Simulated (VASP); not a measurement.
Here is a VASP 6.6.1 calculation.

File INCAR:

```
PREC = Accurate
ENCUT = 600
EDIFF = 1E-6
ISMEAR = 0
SIGMA = 0.1
LREAL = F
LASPH = T
NELM = 100
ALGO = Normal
ISIF = 3
LWAVE = F
LCHARG = F
GGA = PE
IBRION = 2
NSW = 100
EDIFFG = -0.01
```

The input KPOINTS:

```
regular mesh
0
Gamma
  10 10 10
```

File POSCAR:

```
LaHf3
1.0
    4.5892849400      0.0000000000      0.0000000000
    0.0000000000      4.5892849400      0.0000000000
    0.0000000000      0.0000000000      4.5892849400
La Hf
1 3
Direct
    0.0000000000      0.0000000000      0.0000000000
    0.0000000000      0.5000000000      0.5000000000
    0.5000000000      0.5000000000      0.0000000000
    0.5000000000      0.0000000000      0.5000000000
```

Potentials or basis: VASP PAW PBE potentials, release 64 (La, Hf_pv).

Run with:

```sh
$ cat potpaw_PBE.64/La/POTCAR potpaw_PBE.64/Hf_pv/POTCAR > POTCAR
$ mpirun -np 1 vasp_std > vasp.out
```

**Question.** What does it give for the band gap on the k mesh?

**Answer.** Zero (an odd number of electrons rules out a gap without spin polarisation).

**Question.** Predict the relaxed volume.

**Answer.** 24.89 Å³/atom.

Final structure:
```yaml
crystal:
  lattice:
    - [4.63507, 0.00000, 0.00000]
    - [0.00000, 4.63507, 0.00000]
    - [0.00000, 0.00000, 4.63507]
  atoms:
    - { symbol: La, position: [0.00000, 0.00000, 0.00000] }
    - { symbol: Hf, position: [0.00000, 0.50000, 0.50000] }
    - { symbol: Hf, position: [0.50000, 0.50000, 0.00000] }
    - { symbol: Hf, position: [0.50000, 0.00000, 0.50000] }
```

Caveat: the highest band is partly filled, so the run has too few bands; spin-orbit coupling is left out, which moves the levels of the heavy elements.

Timing: the PBE cell relaxation behind this (4 atoms in its input) took 4.6 min of wall time on one MPI rank of AMD EPYC 9R45 (Zen 5). The host was shared, so the time is rough.
